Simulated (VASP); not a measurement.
A run of VASP 6.6.1:

Contents of INCAR:

```
SYSTEM = Nd3BeCl
  PREC = Accurate
  ENCUT = 600
  EDIFF = 1E-6
  ISMEAR = 0
  SIGMA = 0.1
  LREAL = .False.
  LASPH = .True.
  NELM = 200
  ALGO = Normal
  ISIF = 2
  LWAVE = .False.
  LCHARG = .True.
  GGA = PE
  LELF = .True.
  LVHAR = .True.
  NBANDS = 29
  GGA_COMPAT = .False.
  LMAXMIX = 6
```

File KPOINTS:

```
regular mesh
0
Gamma
  4 4 4
  0 0 0
```

File POSCAR:

```
Nd3BeCl
1.0
    5.6571824792      0.0000000000      0.0000000000
    0.0000000000      5.6571824792      0.0000000000
    0.0000000000      0.0000000000      5.5273469448
Nd Be Cl
3 1 1
Direct
    0.5000000000      0.0000000000      0.3108839151
    0.0000000000      0.5000000000      0.3108839151
    0.5000000000      0.5000000000      0.8108649296
    0.5000000000      0.5000000000      0.3111579265
    0.0000000000      0.0000000000      0.3077167337
```

Potentials or basis: VASP PAW PBE potentials, release 64 (Nd_3, Be, Cl), 4f in core.

Command:

```bash
$ cat potpaw_PBE.64/Nd_3/POTCAR potpaw_PBE.64/Be/POTCAR potpaw_PBE.64/Cl/POTCAR > POTCAR
$ mpirun -np 1 vasp_std > vasp.out
```

Hardware: 1 thread of Intel(R) Xeon(R) 6975P-C (Granite Rapids), on a shared host.

Problem. How long does it take, and how much memory?

Solution. Run time: 50 s on 1 thread of Intel(R) Xeon(R) 6975P-C (Granite Rapids) (shared host), peak memory 0.38 GiB. Counts: scf iterations 15, k points 18.
